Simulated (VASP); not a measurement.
A run of VASP 6.6.1:

File INCAR:

```
ALGO = Normal ; EDIFF = 1E-6
EDIFFG = -0.08 ; ENCUT = 600
GGA = PE ; IBRION = 2
ISIF = 3 ; ISMEAR = 0
LASPH = T ; LCHARG = F
LREAL = F ; LWAVE = F
NELM = 100 ; NSW = 36
PREC = Accurate ; SIGMA = 0.15
```

File KPOINTS:

```
k-points
0
Gamma
  4 4 3
```

File POSCAR:

```
Ga2S
1.0
    1.9567095600     -2.6970585800      0.0000000000
    1.9567095600      2.6970585800      0.0000000000
    0.0000000000      0.0000000000      5.4118944500
Ga S
2 1
Direct
    0.0000000000      0.5000000000      0.2645697600
    0.5000000000      0.0000000000      0.7354302400
    0.0000000000      0.0000000000      0.0000000000
```

Potentials or basis: VASP PAW PBE potentials, release 64 (Ga_d, S).

Launch:

```sh
$ cat potpaw_PBE.64/Ga_d/POTCAR potpaw_PBE.64/S/POTCAR > POTCAR
$ mpirun -np 1 vasp_std > vasp.out
```

Hardware: 1 thread of AMD EPYC 9R45 96-Core Processor (Zen 5) (shared host).

Question: Estimate the wall time of this run.

Answer: Run time: 2.7 min on 1 thread of AMD EPYC 9R45 96-Core Processor (Zen 5), on a shared host, peak memory 0.17 GiB. Counts: scf iterations 145, k points 14, ion steps 19.
